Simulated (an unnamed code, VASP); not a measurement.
Two plane-wave programs on WS2

```
W S
1.0
     3.06190    0.00000    0.00000
    -1.53095    2.65169    0.00000
     0.00000    0.00000   25.88012
W S
2 4
Direct
  0.33333 0.66667 0.63457
  0.66667 0.33333 0.36543
  0.33333 0.66667 0.29897
  0.66667 0.33333 0.56805
  0.33333 0.66667 0.43195
  0.66667 0.33333 0.70103
```

Alike in both runs: task single point; functional PBEsol; k mesh 12 × 12 × 2; occupations gaussian, width 0.05 eV; no spin polarisation.

|  | VASP | unnamed code |
| --- | --- | --- |
| version | VASP 6.6.1 | unnamed code |
| potentials or method | VASP PAW PBE potentials, release 64 (W_sv, S) | scalar-relativistic, plane waves, PAW |
| plane-wave cutoff (eV) | 520 | 420 |
| valence electrons in the cell | 52 | 52 |

VASP gave:

| Item | Value |
| --- | --- |
| gap on the k mesh at the Fermi level (eV) | 1.21 |
| least direct gap on the mesh (eV) | 1.98 |
| rms of the force components (eV/Å) | 1.003 |

Question: Estimate the unnamed code's values.

Answer: gap on the k mesh at the Fermi level (eV): 1.20; least direct gap on the mesh (eV): 1.97; rms of the force components (eV/Å): 1.011.

VASP's potentials were made for PBE, not for PBEsol, and the unnamed code warns of the same on its side. Atom by atom the forces differ by 0.008 eV/Å (rms over components).

Spin-orbit coupling is off throughout.

How long it took:

- unnamed code: 18 s of wall time on 2 threads of an Arm Neoverse N1, started by `dft run input.yaml --threads 2 --pin off --max-ram 4096MiB --backend cpu --events-out ev --progress --plain --runs-dir out`.

Each time is that of a single run on a shared host, so it is rough. A time includes anything else that the run computed. The unnamed code was a development build.
